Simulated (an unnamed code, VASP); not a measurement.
# BN in VASP and in the unnamed code

The input POSCAR:

```
BN
1.0
    0.0000000000      1.7858059850      1.8130010000
    1.7858059850      0.0000000000      1.8130010000
    1.7858059850      1.7858059850      0.0000000000
B N
1 1
Direct
    0.0000000000      0.0000000000      0.0000000000
    0.7500000000      0.7500000000      0.7500000000
```

The input INCAR.step1:

```
PREC = Accurate ; ENCUT = 1460
ISMEAR = 0 ; SIGMA = 0.05
LREAL = F ; LASPH = T
NELM = 120 ; NBANDS = 11
GGA = PE ; ALGO = Normal
EDIFF = 1E-5 ; LWAVE = T
LCHARG = F ; GGA_COMPAT = F
```

Contents of INCAR.step2:

```
PREC = Accurate ; ENCUT = 1460
EDIFF = 1E-6 ; ISMEAR = 0
SIGMA = 0.05 ; LREAL = F
LASPH = T ; NELM = 120
ALGO = Normal ; ISIF = 2
LWAVE = F ; LCHARG = F
METAGGA = R2SCAN ; LMIXTAU = T
NBANDS = 11 ; ISTART = 1
GGA_COMPAT = F
```

File KPOINTS:

```
Automatic mesh
0
Gamma
  12 12 12
```

Input for the unnamed code:

```yaml
crystal:
  lattice:
    - [0.0, 1.785805985, 1.813001]
    - [1.785805985, 0.0, 1.813001]
    - [1.785805985, 1.785805985, 0.0]
  atoms:
    - { symbol: B, position: [0.0, 0.0, 0.0] }
    - { symbol: "N", position: [0.75, 0.75, 0.75] }
basis:
  ecutwfc: 500
kpoints:
  mp_grid: { grid: [12, 12, 12] }
hamiltonian:
  xc: r2scan
scf:
  occupations: { method: gaussian, width: 0.05 }
output:
  forces: true
  stress: true
  eigenvalues: true
```

Change from the starting cell: strain -0.015 along x and y, +0.000 along z, atoms carried along.

Alike in both runs: task single point; functional r2SCAN; k mesh 12 × 12 × 12; occupations gaussian, width 0.05 eV; no spin polarisation.

|  | VASP | unnamed code |
| --- | --- | --- |
| version | VASP 6.6.1 | unnamed code |
| potentials or method | VASP PAW PBE potentials, release 64 (B_h, N_h) | scalar-relativistic, plane waves, PAW |
| plane-wave cutoff (eV) | 1460 | 500 |
| valence electrons in the cell | 8 | 8 |

VASP gave:

- gap on the k mesh at the Fermi level (eV): 4.88
- least direct gap on the mesh (eV): 9.57
- pressure (GPa): 6.3
- traceless stress, the component that is largest in VASP (GPa): -6.80

Task: What did the unnamed code give for the same quantities?

Result: gap on the k mesh at the Fermi level (eV): 4.88; least direct gap on the mesh (eV): 9.58; pressure (GPa): 6.8; traceless stress, the component that is largest in VASP (GPa): -6.78.

VASP's potentials were made for PBE, not for r2SCAN.

Cost of the runs:

- unnamed code: 7.6 s of wall time on 1 thread of an Intel Xeon at 2.5 GHz (Skylake/Cascade Lake), started by `dft run input.yaml --threads 1 --pin off --max-ram 2560MiB --backend cpu --events-out ev --progress --plain --runs-dir out`.

Each time is that of a single run on a host shared with other jobs, which can slow it. A run may also have computed things that aren't shown. The unnamed code was a development build.
